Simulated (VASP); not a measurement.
A run of VASP 6.6.1:

File INCAR:

```
  PREC = Accurate
  ENCUT = 520
  EDIFF = 1E-7
  ISMEAR = 0
  SIGMA = 0.1
  LREAL = F
  LASPH = T
  NELM = 150
  ALGO = Normal
  ISIF = 2
  LWAVE = F
  LCHARG = F
  ISPIN = 2
  MAGMOM = 0.6
  LORBIT = 11
  LMAXMIX = 4
  GGA = PS
  NBANDS = 15
```

Contents of KPOINTS:

```
Automatic mesh
0
Gamma
  22 22 22
```

File POSCAR:

```
Ni
1.0
   -1.4045551847      1.4045551847      1.4045551847
    1.4045551847     -1.4045551847      1.4045551847
    1.4045551847      1.4045551847     -1.4045551847
Ni
1
Direct
    0.0000000000      0.0000000000      0.0000000000
```

Potentials or basis: VASP PAW PBE potentials, release 64 (Ni).

The run is started by

```bash
$ cat potpaw_PBE.64/Ni/POTCAR > POTCAR
$ mpirun -np 1 vasp_std > vasp.out
```

Hardware: 1 thread of Intel(R) Xeon(R) 6975P-C (Granite Rapids), with other jobs on the host.

Estimate the wall time of this run.

It took 47 s on 1 thread of Intel(R) Xeon(R) 6975P-C (Granite Rapids), on a shared host, peak memory 0.19 GiB. Counts: scf iterations 14, k points 328.
